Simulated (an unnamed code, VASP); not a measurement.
# One calculation of NbN, two programs

Contents of INCAR:

```
SYSTEM = NbN
ALGO = Normal
EDIFF = 1E-7
EDIFFG = -0.002
ENCUT = 600
GGA = PE
GGA_COMPAT = .FALSE.
IBRION = 2
ISIF = 3
ISMEAR = 0
LASPH = .TRUE.
LCHARG = .FALSE.
LREAL = .FALSE.
LWAVE = .FALSE.
NELM = 120
NELMIN = 4
NSW = 100
PREC = Accurate
SIGMA = 0.1
```

Contents of KPOINTS:

```
k-points
0
G
  16 16 16
  0 0 0
```

POSCAR

```
NbN
1.0
    0.0000000000      2.1950000000      2.1950000000
    2.1950000000      0.0000000000      2.1950000000
    2.1950000000      2.1950000000      0.0000000000
Nb N
1 1
Direct
    0.0000000000      0.0000000000      0.0000000000
    0.5000000000      0.5000000000      0.5000000000
```

Input for the unnamed code:

```yaml
crystal:
  lattice:
    - [0.0, 2.195, 2.195]
    - [2.195, 0.0, 2.195]
    - [2.195, 2.195, 0.0]
  atoms:
    - { symbol: Nb, position: [0.0, 0.0, 0.0] }
    - { symbol: "N", position: [0.5, 0.5, 0.5] }
basis:
  ecutwfc: 420
kpoints:
  mp_grid: { grid: [16, 16, 16] }
hamiltonian:
  xc: pbe
  pseudopotentials: { kind: paw, paw: { folder: soft_1 } }
scf:
  occupations: { method: gaussian, width: 0.1 }
output:
  forces: true
  stress: true
  eigenvalues: true
relax:
  adjacent_minimum: "off"
  f_tol: 0.002
  max_steps: 80
  cell: { stress_tol: 0.02 }
```

Alike in both runs: task relaxation of cell and atoms; functional PBE; k mesh 16 × 16 × 16; occupations gaussian, width 0.1 eV; no spin polarisation.

|  | VASP | unnamed code |
| --- | --- | --- |
| version | VASP 6.6.1 | unnamed code |
| potentials or method | VASP PAW PBE potentials, release 64 (Nb_sv, N) | scalar-relativistic, plane waves, PAW |
| plane-wave cutoff (eV) | 600 | 420 |
| valence electrons in the cell | 18 | 18 |

```csv
,VASP,unnamed code,unnamed code less VASP
"gap on the k mesh at the Fermi level, each at its own relaxed structure (eV)",none,none,-
relaxed volume (Å³/atom),10.78,10.80,+0.023
relaxed length of the cell vector where the two differ most in proportion (Å),3.124,3.126,+0.0022
```

A gap of «none» marks a metal or a gap that the smearing closes.

Noted on VASP's run: too few bands were computed for a metal, which touches its energy and stress.

Cost of the runs:

|  | unnamed code | VASP |
| --- | --- | --- |
| wall time | 8.8 s | not given |
| run on | 4 threads | 1 core |
| processor | AMD EPYC 7R43 (Zen 3) | Intel Xeon 8259CL |
| launch command | `dft run input.yaml --threads 4 --pin off --max-ram 11264MiB --backend cpu --events-out ev --progress --plain --runs-dir out` | `mpirun -np 1 vasp_std > vasp.out` |

Each run was timed once on a shared host, so it is rough. The unnamed code's time covers its whole relaxation, of 7 steps. The unnamed code was a development build. These times show the scale of the cost.
